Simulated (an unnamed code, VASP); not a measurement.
Ga2AsP: VASP beside the unnamed code

```
CELL_PARAMETERS angstrom
3.93133 0.00000 0.00000
0.00000 3.93133 0.00000
0.00000 0.00000 5.55318
ATOMIC_POSITIONS crystal
P 0.00000 0.00000 0.00000
Ga 0.00000 0.50000 0.75853
Ga 0.50000 0.00000 0.24147
As 0.50000 0.50000 0.50000
```

Alike in both runs: task single point; functional PBE; k mesh 4 × 4 × 4; occupations gaussian, width 0.001 eV; no spin polarisation.

```csv
,VASP,unnamed code
version,VASP 6.6.1,unnamed code
potentials or method,"VASP PAW PBE potentials, release 64 (P, Ga_d, As)",plane waves
plane-wave cutoff (eV),500,420
valence electrons in the cell,36,46
```

VASP gave:

* gap on the k mesh at the Fermi level (eV): 1.08
* pressure (GPa): 2.8
* rms of the force components (eV/Å): 0.028

Problem. Estimate the unnamed code's values.

Solution. gap on the k mesh at the Fermi level (eV): 1.08; pressure (GPa): 2.7; rms of the force components (eV/Å): 0.021.

With one functional, cell and mesh, what is left measures potentials, basis and numerics. VASP's potentials hold 36 valence electrons a cell and the unnamed code's 46, so a difference there can come from the potentials and not from the codes.

Cost of the runs:

|  | VASP | unnamed code |
| --- | --- | --- |
| wall time | not given | 2.4 s |
| run on | 1 core | 4 threads |
| processor | Intel Xeon Platinum 8259CL (Skylake/Cascade Lake) | Arm Neoverse N1 |
| launch command | `mpirun -np 1 vasp_std > vasp.out` | `dft run input.yaml --threads 4 --pin off --max-ram 3686MiB --backend cpu --events-out ev --progress --plain --runs-dir out` |

Each run was timed once on a shared host, so it is rough. A run may also have computed things that aren't shown. The unnamed code was a development build.
